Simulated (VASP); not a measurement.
BaO, 2 atoms in the cell. The structure is cubic, space group Fm-3m (No. 225). The conventional cell has a = 5.500 Å, b = 5.500 Å, c = 5.500 Å, α = 90.00°, β = 90.00°, γ = 90.00°. Ba (site symmetry m-3m) has 6 O at 2.75 Å within 3.6 Å. Within 3.6 Å of O (site symmetry m-3m) lie 6 Ba at 2.75 Å. 

- Program: VASP 6.6.1
- Task: single point
- Functional: PBE
- Potentials or basis: VASP PAW PBE potentials, release 64 (Ba_sv, O)
- Cutoff: 600 eV
- k mesh: 8 × 8 × 8
- Occupations: fermi-dirac, width 0.05 eV
- Spin: no spin polarisation
- Dipole correction: no
- Further INCAR settings: ALGO = Normal; EDIFF = 1e-06; NBANDS = 15

Potentials or basis: VASP PAW PBE potentials, release 64 (Ba_sv, O).

Command:

```bash
$ cat potpaw_PBE.64/Ba_sv/POTCAR potpaw_PBE.64/O/POTCAR > POTCAR
$ mpirun -np 1 vasp_std > vasp.out
```

Hardware: 1 thread of Intel(R) Xeon(R) Platinum 8259CL CPU @ 2.50GHz (Skylake/Cascade Lake) (shared host).

Q: How long does it take, and how much memory?

A: It took 16 s on 1 thread of Intel(R) Xeon(R) Platinum 8259CL CPU @ 2.50GHz (Skylake/Cascade Lake), with other jobs on the host, peak memory 0.18 GiB. Counts: scf iterations 13, k points 29.
